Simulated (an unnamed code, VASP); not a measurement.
Two plane-wave programs on FeO

```xyz
2
Lattice="1.5233 0.8795 2.4879 -1.5233 0.8795 2.4879 0.0000 -1.7589 2.4879" Properties=species:S:1:pos:R:3 pbc="T T T"
Fe    0.0000    0.0000    0.0000
O     0.0000    0.0000    3.7318
```

Alike in both runs: functional PBE; k mesh 18 × 18 × 18; occupations gaussian, width 0.1 eV; collinear spin.

The unnamed code relaxed the structure, and its values are those at the end. VASP's run is a single point on that final structure, the one shown.

```csv
,VASP,unnamed code
version,VASP 6.6.1,unnamed code
potentials or method,"VASP PAW PBE potentials, release 64 (Fe, O)","scalar-relativistic, plane waves, PAW"
plane-wave cutoff (eV),600,420
valence electrons in the cell,14,22
```

```tsv
	VASP	unnamed code	unnamed code less VASP
gap on the k mesh at the Fermi level (eV)	none	none	-
pressure (GPa)	-0.1	0.0	+0.14
net moment per atom (μB)	2.00	2.00	0.000
size of the moment on the site where the two differ most (μB)	3.62	3.45	-0.170
```

Site moments also hang on the region over which each program counts them. A gap of «none» marks a metal or a gap that the smearing closes. The functional is the same, so the differences come from potentials, cutoffs and numerics. VASP's potentials hold 14 valence electrons a cell and the unnamed code's 22, so a difference there can come from the potentials and not from the codes.
